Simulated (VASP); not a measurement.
Input of a VASP 6.6.1 run:

Contents of POSCAR:

```
SnTe
1.0
    0.0000000000      3.2050000000      3.2050000000
    3.2050000000      0.0000000000      3.2050000000
    3.2050000000      3.2050000000      0.0000000000
Sn Te
1 1
Direct
    0.0000000000      0.0000000000      0.0000000000
    0.5000000000      0.5000000000      0.5000000000
```

Contents of INCAR.step1:

```
SYSTEM = SnTe
ALGO = Normal
EDIFF = 1E-5
ENCUT = 520
GGA = PE
ISIF = 2
ISMEAR = -1
LASPH = .TRUE.
LREAL = .FALSE.
LWAVE = .TRUE.
NBANDS = 17
NELM = 100
PREC = Accurate
SIGMA = 0.02
```

The input INCAR.step2:

```
SYSTEM = SnTe
ALGO = Normal
EDIFF = 1E-6
ENCUT = 520
GGA = PE
HFSCREEN = 0.2079
ISIF = 2
ISMEAR = -1
ISTART = 1
LASPH = .TRUE.
LCHARG = .TRUE.
LELF = .TRUE.
LHFCALC = .TRUE.
LREAL = .FALSE.
LVHAR = .TRUE.
LWAVE = .FALSE.
NBANDS = 17
NELM = 100
PREC = Accurate
PRECFOCK = Normal
SIGMA = 0.02
```

Contents of KPOINTS:

```
k-points
0
G
  6 6 6
  0 0 0
```

Potentials or basis: VASP PAW PBE potentials, release 64 (Sn_d, Te).

Command:

```console
$ cat potpaw_PBE.64/Sn_d/POTCAR potpaw_PBE.64/Te/POTCAR > POTCAR
$ cp INCAR.step1 INCAR
$ mpirun -np 1 vasp_std > vasp.out
$ cp INCAR.step2 INCAR
$ mpirun -np 1 vasp_std > vasp.out
```

Task: Estimate the pressure.

Result: -1.1 GPa.

Task: Estimate the band gap on the k mesh.

Result: 0.25 eV.

Caveat: the PAW data sets were made with another functional, which shifts forces and pressure a little; spin-orbit coupling is left out, which moves the levels of the heavy elements. A k mesh can miss the band edges.

Cost: the HSE06 single point behind this (2 atoms in its input) needed 1.7 h (wall time) on one MPI rank of Intel Xeon Platinum 8488C (Sapphire Rapids). The host was shared with other jobs.
